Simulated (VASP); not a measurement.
# Li3Sc4Si4O16 (a cell with a defect) in VASP: further runs

Runs on Li3Sc4Si4O16 (a cell with a defect). Level: r2SCAN. Tasks: single point.

Everything below comes from runs of VASP 6.6.1. Logs are shortened: lines on timing, memory, paths and dates and some standing lists are left out, and cuts for length are marked.

### Step 1. The cell of the first run

The cell holds a defect, 27 atoms: a = 10.323 Å, b = 5.769 Å, c = 4.825 Å, α = 90.96°, β = 89.34°, γ = 89.02°.

### Step 2. Single point, r2SCAN

Contents of POSCAR:

```
Li3Sc4Si4O16
1.0
   10.3221453105      0.0878532314      0.0600804169
    0.0502936566      5.7689157651     -0.0492538787
    0.0277523355     -0.0397421689      4.8243162361
Li Sc Si O
3 4 4 16
Direct
    0.0635604417      0.1003104428      0.0243188744
    0.0264686465      0.5306674841      0.0503588846
    0.5117915175      0.4927028792      0.4912652414
    0.2940981697      0.7361461036     -0.0125222906
    0.7604537496      0.2725466293      0.9865306019
    0.2437089089      0.2740464011      0.5123328560
    0.7786783403      0.7679072013      0.4881809097
    0.1157629683      0.7592632253      0.5257826078
    0.9175312164      0.2724382783      0.4398743532
    0.4222134638      0.2592515597      0.0400890768
    0.5976701758      0.7617179022      0.9459390854
    0.1078645518      0.7599953345      0.2119994048
    0.9271050769      0.2232790637      0.7731658369
    0.4023572632      0.2509123632      0.7131134127
    0.5919764775      0.7511997231      0.2721283685
    0.4607801032      0.7935254363      0.7765660793
    0.5745482828      0.2520697802      0.1495955652
    0.0549298826      0.3169348661      0.3194670469
    0.9614247729      0.7284330559      0.6701499641
    0.1769528322      0.9647647251      0.7295100140
    0.8364099067      0.4999536587      0.2886570309
    0.3282380939      0.0789024309      0.1841433119
    0.6658576056      0.5338743074      0.7592351327
    0.8377865487      0.0794330121      0.3081012409
    0.2064006752      0.5533608045      0.6800040393
    0.7012245831      0.9390844478      0.8153536157
    0.3538572989      0.4986253859      0.2218136805
```

Contents of INCAR.step1:

```
PREC = Accurate
ENCUT = 720
ISMEAR = -1
SIGMA = 0.05
LREAL = False
LASPH = True
NELM = 120
NBANDS = 102
GGA = PE
ALGO = Normal
EDIFF = 1E-5
LWAVE = True
LCHARG = False
GGA_COMPAT = False
```

Contents of INCAR.step2:

```
PREC = Accurate
ENCUT = 720
EDIFF = 1E-6
ISMEAR = -1
SIGMA = 0.05
LREAL = False
LASPH = True
NELM = 120
ALGO = Normal
ISIF = 2
LWAVE = False
LCHARG = False
METAGGA = R2SCAN
LMIXTAU = True
NBANDS = 102
ISTART = 1
GGA_COMPAT = False
```

Contents of KPOINTS:

```
regular mesh
0
Gamma
  1 2 2
```

Potentials or basis: VASP PAW PBE potentials, release 64 (Li_sv, Sc_sv, Si, O).

Started as:

```sh
cat potpaw_PBE.64/Li_sv/POTCAR potpaw_PBE.64/Sc_sv/POTCAR potpaw_PBE.64/Si/POTCAR potpaw_PBE.64/O/POTCAR > POTCAR
cp INCAR.step1 INCAR
mpirun -np 1 vasp_std > vasp.out
cp INCAR.step2 INCAR
mpirun -np 1 vasp_std > vasp.out
```

OUTCAR:

```text
PREC = Accurate
   ENCUT = 720
   EDIFF = 1E-6
   ISMEAR = -1
   LREAL = False
   LASPH = True
   NELM = 120
   ISIF = 2
   METAGGA = R2SCAN
   ISTART = 1

 ion  position               nearest neighbor table
   1  0.064  0.100  0.024-  18 1.88  20 1.97  13 2.00  12 2.22   2 2.51   9 2.66
   2  0.026  0.531  0.050-  12 1.76  18 1.83  21 2.27  19 2.28   1 2.51   9 2.67   8 2.80
   3  0.512  0.493  0.491-  15 2.03  23 2.08  27 2.10  14 2.11  17 2.22  16 2.25  10 2.72  11 2.83

   4  0.294  0.736  0.987-  27 1.89  16 2.02  25 2.04  20 2.19  12 2.20  22 2.21   8 2.91  10 3.05
                            11 3.14   8 3.17
   5  0.760  0.273  0.987-  13 2.01  17 2.07  24 2.08  21 2.11  23 2.11  26 2.18   9 2.74   9 3.08
                            11 3.27
   6  0.244  0.274  0.512-  25 1.82  14 1.92  22 2.10  18 2.18  20 2.20  27 2.24  10 2.91   8 3.07
                            10 3.16   8 3.27
   7  0.779  0.768  0.488-  21 1.89  26 2.00  19 2.10  24 2.11  15 2.20  23 2.23  11 2.88   9 3.18
                            11 3.23   9 3.28
   8  0.116  0.759  0.526-  12 1.52  20 1.66  25 1.69  19 1.74   2 2.80   4 2.91   6 3.07   4 3.17
                             6 3.27
   9  0.918  0.272  0.440-  24 1.53  18 1.55  13 1.64  21 1.72   1 2.66   2 2.67   5 2.74   5 3.08
                             7 3.18   7 3.28
  10  0.422  0.259  0.040-  14 1.59  22 1.60  17 1.66  27 1.76   3 2.72   6 2.91   4 3.05   6 3.16
[... 5 lines left out ...]
  14  0.402  0.251  0.713-  10 1.59   6 1.92   3 2.11
  15  0.592  0.751  0.272-  11 1.58   3 2.03   7 2.20
  16  0.461  0.794  0.777-  11 1.65   4 2.02   3 2.25
  17  0.575  0.252  0.150-  10 1.66   5 2.07   3 2.22
  18  0.055  0.317  0.319-   9 1.55   2 1.83   1 1.88   6 2.18
  19  0.961  0.728  0.670-   8 1.74   7 2.10   2 2.28
  20  0.177  0.965  0.730-   8 1.66   1 1.97   4 2.19   6 2.20
  21  0.836  0.500  0.289-   9 1.72   7 1.89   5 2.11   2 2.27
  22  0.328  0.079  0.184-  10 1.60   6 2.10   4 2.21
  23  0.666  0.534  0.759-  11 1.72   3 2.08   5 2.11   7 2.23
  24  0.838  0.079  0.308-   9 1.53   5 2.08   7 2.11
  25  0.206  0.553  0.680-   8 1.69   6 1.82   4 2.04
  26  0.701  0.939  0.815-  11 1.62   7 2.00   5 2.18
  27  0.354  0.499  0.222-  10 1.76   4 1.89   3 2.10   6 2.24

  LATTYP: Found a triclinic cell.
 ALAT       =    11.3441064104
 B/A-ratio  =     0.4252921804
 C/A-ratio  =     0.5085764389
 COS(alpha) =     0.0167234509
 COS(beta)  =     0.0227430230
 COS(gamma) =     0.4148259689

  Lattice vectors:

 A1 = (  10.2943929750,   0.1275954003,  -4.7642358192)
 A2 = (  -0.0277523355,   0.0397421689,  -4.8243162361)
 A3 = (   0.0502936566,   5.7689157651,  -0.0492538787)

Analysis of symmetry for initial positions (statically):
=====================================================================
 Subroutine PRICEL returns:
 Original cell was already a primitive cell.

 Routine SETGRP: Setting up the symmetry group for a
 triclinic supercell.

 Subroutine GETGRP returns: Found  1 space group operations
 (whereof  1 operations were pure point group operations)
 out of a pool of  2 trial point group operations.

The static configuration has the point symmetry C_1 .

Analysis of symmetry for dynamics (positions and initial velocities):
=====================================================================
 Subroutine PRICEL returns:
 Original cell was already a primitive cell.

 Routine SETGRP: Setting up the symmetry group for a
 triclinic supercell.

 Subroutine GETGRP returns: Found  1 space group operations
 (whereof  1 operations were pure point group operations)
 out of a pool of  2 trial point group operations.

The dynamic configuration has the point symmetry C_1 .

 Subroutine INISYM returns: Found  1 space group operations
 (whereof  1 operations are pure point group operations),
 and found     1 'primitive' translations

----------------------------------------------------------------------------------------

                                     Primitive cell

  volume of cell :     287.2250

  direct lattice vectors                    reciprocal lattice vectors
    10.322145310  0.087853231  0.060080417     0.096889601 -0.000849506 -0.000564365
     0.050293657  5.768915765 -0.049253879    -0.001483922  0.173368001  0.001436722
     0.027752335 -0.039742169  4.824316236    -0.001221781  0.001780581  0.207304957

  length of vectors
    10.322694012  5.769345240  4.824559750     0.096894969  0.173380305  0.207316204

  position of ions in fractional coordinates (direct lattice)
     0.063560442  0.100310443  0.024318874
     0.026468646  0.530667484  0.050358885
     0.511791518  0.492702879  0.491265241
     0.294098170  0.736146104  0.987477709
     0.760453750  0.272546629  0.986530602
     0.243708909  0.274046401  0.512332856
[... 19 lines left out ...]
     0.701224583  0.939084448  0.815353616
     0.353857299  0.498625386  0.221813680

  ion indices of the primitive-cell ions
[... 50 lines left out ...]
   NGXF,Y,Z  is equivalent  to a cutoff of  28.99, 28.82, 28.94 a.u.
 SYSTEM =  unknown system
   PREC   = accura    normal or accurate (medium, high low for compatibility)
   ISTART =      1    job   : 0-new  1-cont  2-samecut
   ICHARG =      0    charge: 1-file 2-atom 10-const
   ISPIN  =      1    spin polarized calculation?
   LNONCOLLINEAR =      F non collinear calculations
   LSORBIT =      F    spin-orbit coupling
   LASPH  =      T    aspherical Exc in radial PAW
   ENCUT  =  720.0 eV  52.92 Ry    7.27 a.u.  22.58 12.62 10.56*2*pi/ulx,y,z
   NELM   =    120;   NELMIN=  2; NELMDL=  0     # of ELM steps
   EDIFF  = 0.1E-05   stopping-criterion for ELM
   LREAL  =      F    real-space projection
   EDIFFG = 0.1E-04   stopping-criterion for IOM
   NSW    =      0    number of steps for IOM
   IBRION =     -1    ionic relax: 0-MD 1-quasi-New 2-CG
   NFREE  =      0    steps in history (QN), initial steepest desc. (CG)
   ISIF   =      2    stress and relaxation
   ISYM   =      2    0-nonsym 1-usesym 2-fastsym
   POTIM  = 0.5000    time-step for ionic-motion
   TEBEG  =    0.0;   TEEND  =   0.0 temperature during run
   PSTRESS=    0.0 pullay stress
   NELECT =     165.0000    total number of electrons
   NUPDOWN=      -1.0000    fix difference up-down
   EMIN   =  10.00;   EMAX   =-10.00  energy-range for DOS
   EFERMI =   0.00;   METHOD = LEGACY
   ISMEAR =    -1;   SIGMA  =   0.05  broadening in eV -4-tet -1-fermi 0-gaus
   EFERMI_NEDOS =   21; number of points for ismear=-14 and -15
   IALGO  =     38    algorithm
   IMIX   =      4    mixing-type and parameters
     AMIX     =   0.40;   BMIX     =  1.00
     AMIX_MAG =   1.60;   BMIX_MAG =  1.00
  volume/ion in A,a.u.               =      10.64        71.79
  Fermi-wavevector in a.u.,A,eV,Ry     =   1.360908  2.571743 25.198946  1.852070
  Thomas-Fermi vector in A             =   2.487530
   LORBIT       =      0    0 simple, 1 ext, 2 COOP (PROOUT), +10 PAW based schemes
   METAGGA = R2SCAN    functional components
   LHFCALC =     F    Hartree Fock is set to
   AEXX    =    0.0000 exact exchange contribution
   IVDW    =     0    specifies the selected vdW correction
   LEPSILON=     F    determine dielectric tensor
   LRPA    =     F    only Hartree local field effects (RPA)
 non-spin polarized calculation
  energy-cutoff  :      720.00
  volume of cell :      287.23
 maximum number of plane-waves:     12615
 NGX is ok and might be reduce to    90
   NGX = 45   NGY = 25   NGZ = 21

 number of electron     165.0000007 magnetization

 Free energy of the ion-electron system (eV)
  ---------------------------------------------------
  ext. energy  EPLUGINS =         0.00000000
  ---------------------------------------------------
  free energy    TOTEN  =      -263.59267444 eV

  energy without entropy =     -263.52753061  energy(sigma->0) =     -263.56010253

 E-fermi :   2.4095     XC(G=0): -11.0491

 val. band max:        2.3506015152   @ k =   0.0000   0.0000   0.5000
 cond. band min:       2.4643208179   @ k =   0.0000   0.0000   0.0000
 fundamental gap:      0.1137193027
 Fermi energy:         2.4094782663

 k-point     1 :       0.0000    0.0000    0.0000
  band No.  band energies     occupation
      1     -46.7105      2.00000
      2     -46.5323      2.00000
      3     -46.4409      2.00000
      4     -46.3959      2.00000
      5     -42.1482      2.00000
      6     -42.0270      2.00000
[... 377 lines left out ...]
     93       8.7321      0.00000
     94       8.9303      0.00000
 [bands above 94 left out]

------------------------ aborting loop because EDIFF is reached ----------------------------------------

  FORCE on cell =-STRESS in cart. coord.  units (eV):
  Direction    XX          YY          ZZ          XY          YZ          ZX
  --------------------------------------------------------------------------------------
  -------------------------------------------------------------------------------------
  Total       11.3368919     25.1662371     20.1950110      1.1719258      5.2250778     -2.4002877
  in kB       63.2386130    140.3804448    112.6503186      6.5371501     29.1461430    -13.3891075
  external PRESSURE =     105.4231255 kB  Pullay stress =       0.0000000 kB

 VOLUME and BASIS-vectors are now :
 -----------------------------------------------------------------------------
  energy-cutoff  :      720.00
  volume of cell :      287.23
      direct lattice vectors                 reciprocal lattice vectors
    10.322145310  0.087853231  0.060080417     0.096889601 -0.000849506 -0.000564365
     0.050293657  5.768915765 -0.049253879    -0.001483922  0.173368001  0.001436722
     0.027752335 -0.039742169  4.824316236    -0.001221781  0.001780581  0.207304957

 POSITION                                       TOTAL-FORCE (eV/Angst)
 -----------------------------------------------------------------------------------
      0.66180      0.58330      0.11620        -0.136183     -1.138716     -0.686053
      0.30130      3.06170      0.21840        -1.051149      0.289530     -1.144889
      5.32120      2.86780      2.37650         0.220375      0.269747     -0.031196
      3.10015      4.23336      4.74532         0.324873      3.644581     -0.692178
      7.89060      1.59990      4.79160        -2.511650     -0.731981     -0.447357
      2.54360      1.58200      2.47280         0.073700     -4.259373     -2.426887
[... 19 lines left out ...]
      7.30800      5.44670      3.92940         0.286513      1.904329      1.020258
      3.68380      2.89880      1.06680         1.064842     -2.532972     -0.154368
 -----------------------------------------------------------------------------------
    total drift:                               -0.002279     -0.008185     -0.063041

  FREE ENERGIE OF THE ION-ELECTRON SYSTEM (eV)
  ---------------------------------------------------
  free  energy   TOTEN  =      -263.5926744413 eV

  energy  without entropy=     -263.5275306128  energy(sigma->0) =     -263.56010253
```

Run time: 45 min. Hardware: 1 thread of Intel Xeon 8259CL, shared host; peak memory 0.59 GiB.

Results:

```
Free energy            : -263.5927 eV
Pressure               : 10.5 GPa
Largest force          : 7.149 eV/Å
Band gap on the k mesh : zero (an odd number of electrons rules out a gap without spin polarisation)
```

Forces in eV/Å, atoms in the order of the input:
```
Li  -0.136 -1.139 -0.686
Li  -1.051  0.290 -1.145
Li   0.220  0.270 -0.031
Sc   0.325  3.645 -0.692
Sc  -2.512 -0.732 -0.447
Sc   0.074 -4.259 -2.427
Sc  -0.681  1.771  0.621
Si  -2.817 -0.036  6.570
Si   0.120  2.853  3.155
Si   1.398  0.406  1.485
Si  -0.394 -0.403 -2.533
O    1.139  1.260 -2.548
O    0.185  1.361 -0.666
O    1.630  1.126  0.937
O    0.919 -0.285  0.160
O    0.222 -0.916  1.421
O   -1.793  0.254 -0.182
O    2.904 -1.018 -0.979
O    2.030 -0.015 -0.656
O   -0.373  1.108 -1.940
O    1.079 -2.738 -0.893
O   -0.825 -1.717  0.110
O    0.388 -0.019  0.932
O   -1.442 -3.200 -1.463
O   -1.960  2.761  1.030
O    0.287  1.904  1.020
O    1.065 -2.533 -0.154
```

Caveat: the k points lie up to 0.65 Å⁻¹ apart, too coarse for converged energies and pressures of a metal; the atoms stand as in a frame of molecular dynamics; the PAW data sets were made with another functional, which shifts forces and pressure a little; an odd number of electrons without spin polarisation forces a metal; a magnetic or distorted state may lie lower.

### Step 3. Single point, r2SCAN

Contents of POSCAR:

```
Li3Sc4Si4O16
1.0
   10.3221453105      0.0878532314      0.0600804169
    0.0502936566      5.7689157651     -0.0492538787
    0.0277523355     -0.0397421689      4.8243162361
Li Sc Si O
3 4 4 16
Direct
    0.0239723092      0.0115468762     -0.0045543320
   -0.0289058388      0.5589280767     -0.0158642066
    0.5395410022      0.4927315562      0.4611540751
    0.2850225316      0.7971701511     -0.0013184357
    0.7514822379      0.2622786376      1.0161375486
    0.2425223370      0.2757844916      0.4424487344
    0.7825319720      0.7800282268      0.5174628790
    0.1018427031      0.7756518918      0.5640768513
    0.9379426655      0.2518256212      0.4343519993
    0.4373153426      0.2780006864      0.0247120044
    0.6228868516      0.7624367387      0.9449898062
    0.1208586932      0.7674566021      0.2443328580
    0.9212560771      0.2787769051      0.7869677709
    0.4276370848      0.3335561921      0.6951526720
    0.6349665048      0.7380033054      0.2582335842
    0.4658179900      0.7613190391      0.8456766051
    0.5793367092      0.2654899743      0.1531345757
    0.0693241110      0.2328438587      0.2528033781
    0.9439828881      0.7710555218      0.7167777609
    0.1698705240      1.0042107237      0.6726042039
    0.8497327392      0.4833783382      0.2999504780
    0.3389687186      0.0840297804      0.1293392431
    0.7114251122      0.5676260942      0.7897938035
    0.8504615571      0.0553724187      0.3108691777
    0.1664009535      0.5584867175      0.7493725580
    0.6952076690      0.9817202313      0.8212324750
    0.3609143070      0.5055011622      0.2113903735
```

Contents of INCAR.step1:

```
PREC     = Accurate       # precision mode
ENCUT    = 720            # plane-wave cutoff, eV
ISMEAR   = -1             # smearing method
SIGMA    = 0.05           # smearing width, eV
LREAL    = F              # projectors in reciprocal space
LASPH    = T              # aspherical terms in the spheres
NELM     = 120            # most SCF steps
NBANDS   = 102            # bands
GGA      = PE             # functional
ALGO     = Normal         # electronic algorithm
EDIFF    = 1E-5           # SCF threshold, eV
LWAVE    = T              # write WAVECAR
LCHARG   = F              # write CHGCAR
GGA_COMPAT= F
```

Contents of INCAR.step2:

```
PREC     = Accurate       # precision mode
ENCUT    = 720            # plane-wave cutoff, eV
EDIFF    = 1E-6           # SCF threshold, eV
ISMEAR   = -1             # smearing method
SIGMA    = 0.05           # smearing width, eV
LREAL    = F              # projectors in reciprocal space
LASPH    = T              # aspherical terms in the spheres
NELM     = 120            # most SCF steps
ALGO     = Normal         # electronic algorithm
ISIF     = 2              # what is computed and relaxed
LWAVE    = F              # write WAVECAR
LCHARG   = T              # write CHGCAR
METAGGA  = R2SCAN         # meta-GGA
LMIXTAU  = T            
LELF     = T              # ELF
LVHAR    = T            
NBANDS   = 102            # bands
ISTART   = 1            
GGA_COMPAT= F
```

KPOINTS is that of step 2.

Potentials or basis: VASP PAW PBE potentials, release 64 (Li_sv, Sc_sv, Si, O).

Started as:

```sh
cat potpaw_PBE.64/Li_sv/POTCAR potpaw_PBE.64/Sc_sv/POTCAR potpaw_PBE.64/Si/POTCAR potpaw_PBE.64/O/POTCAR > POTCAR
cp INCAR.step1 INCAR
mpirun -np 1 vasp_std > vasp.out
cp INCAR.step2 INCAR
mpirun -np 1 vasp_std > vasp.out
```

Wall time 37 min (1 thread of Intel Xeon 8259CL, shared host); peak memory 0.59 GiB.

The run converged. Its results:

```yaml
Free_energy: -263.7366 eV
Pressure: 11.3 GPa
Largest_force: 4.884 eV/Å
Band_gap_on_the_k_mesh: zero (an odd number of electrons rules out a gap without spin polarisation)
```

Forces in eV/Å, atoms in the order of the input:
```
Li  -0.436  0.251 -0.318
Li   0.661 -0.640  0.405
Li  -0.181  0.331  0.017
Sc  -0.451 -4.012 -1.256
Sc   1.591  1.207 -0.392
Sc   0.178  1.609  1.498
Sc   0.614 -0.097 -2.294
Si  -2.441 -2.362  2.704
Si  -1.482  3.613  2.411
Si  -0.452  3.145 -0.408
Si  -3.201  0.265 -1.199
O   -0.777 -0.508 -1.709
O    1.157 -0.838 -3.248
O   -0.606 -1.458  0.973
O   -0.988 -0.136  2.659
O    2.460  0.356 -0.588
O   -2.369  0.110  0.906
O    0.827  1.214  1.277
O    4.725  1.055 -0.645
O    1.315  0.562  1.974
O    1.817 -1.238  0.380
O    0.342  1.597  1.630
O   -1.560 -2.324  0.366
O   -0.669 -1.222 -1.178
O    0.319  0.585 -2.283
O   -0.440  0.275 -1.026
O    0.046 -1.341 -0.656
```

Stress tensor (GPa, compression positive):
```
 9.10  3.67 -0.22
 3.67 13.95  2.67
-0.22  2.67 10.83
```

Levels at points of the mesh, in eV from the Fermi level:
```csv
k point,band 79,band 80,band 81,band 82,band 83,band 84,band 85,band 86
"(0.00, 0.00, 0.00)",-0.53,-0.43,-0.24,-0.08,0.01,5.04,5.11,5.23
"(0.00, 0.50, 0.00)",-0.54,-0.46,-0.41,-0.31,-0.25,5.13,5.22,5.35
"(0.00, 0.00, 0.50)",-0.46,-0.32,-0.28,-0.05,0.10,5.02,5.15,5.30
"(0.00, 0.50, 0.50)",-0.48,-0.39,-0.33,-0.25,-0.12,5.17,5.22,5.33
```

Caveat: the k points lie up to 0.65 Å⁻¹ apart, too coarse for converged energies and pressures of a metal; the atoms stand as in a frame of molecular dynamics; the PAW data sets were made with another functional, which shifts forces and pressure a little; an odd number of electrons without spin polarisation forces a metal; a magnetic or distorted state may lie lower.
